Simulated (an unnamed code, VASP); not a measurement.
**SbP in VASP and in the unnamed code**

File POSCAR:

```
SbP
1.0
    0.0000000000      2.9312865757      2.9312865757
    2.9312865757      0.0000000000      2.9312865757
    2.9312865757      2.9312865757      0.0000000000
Sb P
1 1
Direct
    0.0000000000      0.0000000000      0.0000000000
    0.7500000000      0.7500000000      0.7500000000
```

The input INCAR.step1:

```
PREC = Accurate ; ENCUT = 600
ISMEAR = 0 ; SIGMA = 0.1
LREAL = F ; LASPH = T
NELM = 100 ; GGA = PE
ALGO = Normal ; EDIFF = 1E-4
LWAVE = T ; LCHARG = F
```

INCAR.step2

```
PREC = Accurate ; ENCUT = 600
EDIFF = 1E-7 ; ISMEAR = 0
SIGMA = 0.1 ; LREAL = F
LASPH = T ; NELM = 100
ALGO = Normal ; ISIF = 3
LWAVE = F ; LCHARG = F
METAGGA = R2SCAN ; LMIXTAU = T
IBRION = 2 ; NSW = 90
EDIFFG = -0.04 ; ISTART = 1
```

KPOINTS

```
Automatic mesh
0
Gamma
  6 6 6
```

Input for the unnamed code:

```yaml
crystal:
  lattice:
    - [0.0, 2.9312865757, 2.9312865757]
    - [2.9312865757, 0.0, 2.9312865757]
    - [2.9312865757, 2.9312865757, 0.0]
  atoms:
    - { symbol: Sb, position: [0.0, 0.0, 0.0] }
    - { symbol: P, position: [0.75, 0.75, 0.75] }
basis:
  ecutwfc: 500
kpoints:
  mp_grid: { grid: [6, 6, 6] }
hamiltonian:
  xc: r2scan
scf:
  occupations: { method: gaussian, width: 0.1 }
  lower_state_search: "off"
output:
  forces: true
  stress: true
  eigenvalues: true
relax:
  adjacent_minimum: "off"
  f_tol: 0.04
  max_steps: 70
  cell: { stress_tol: 0.4 }
```

Alike in both runs: task relaxation of cell and atoms; functional r2SCAN; k mesh 6 × 6 × 6; occupations gaussian, width 0.1 eV; no spin polarisation.

|  | VASP | unnamed code |
| --- | --- | --- |
| version | VASP 6.6.1 | unnamed code |
| potentials or method | VASP PAW PBE potentials, release 64 (Sb, P) | scalar-relativistic, plane waves, PAW |
| plane-wave cutoff (eV) | 600 | 500 |
| valence electrons in the cell | 10 | 20 |

|  | VASP | unnamed code | unnamed code less VASP |
| --- | --- | --- | --- |
| gap on the k mesh at the Fermi level, each at its own relaxed structure (eV) | none | none | - |
| relaxed volume (Å³/atom) | 31.30 | 31.19 | -0.108 |
| relaxed length of the cell vector where the two differ most in proportion (Å) | 4.457 | 4.452 | -0.0051 |

VASP's potentials were made for PBE, not for r2SCAN. A gap of «none» marks a metal or a gap that the smearing closes. VASP's potentials hold 10 valence electrons a cell and the unnamed code's 20, so a difference there can come from the potentials and not from the codes.

Spin-orbit coupling is off throughout. Noted on VASP's run: the volume moved by over 15 %.

How long it took:

|  | VASP | unnamed code |
| --- | --- | --- |
| wall time | not given | 8 s |
| run on | 1 core | 1 thread |
| processor | Intel Xeon 8259CL | AMD EPYC 9B45 (Zen 5) |
| launch command | `mpirun -np 1 vasp_std > vasp.out` | `dft run input.yaml --threads 1 --pin off --max-ram 2560MiB --backend cpu --events-out ev --progress --plain --runs-dir out` |

Each run was timed once on a host shared with other jobs, which can slow it. The unnamed code's time covers its whole relaxation, of 5 steps. The unnamed code was a development build.
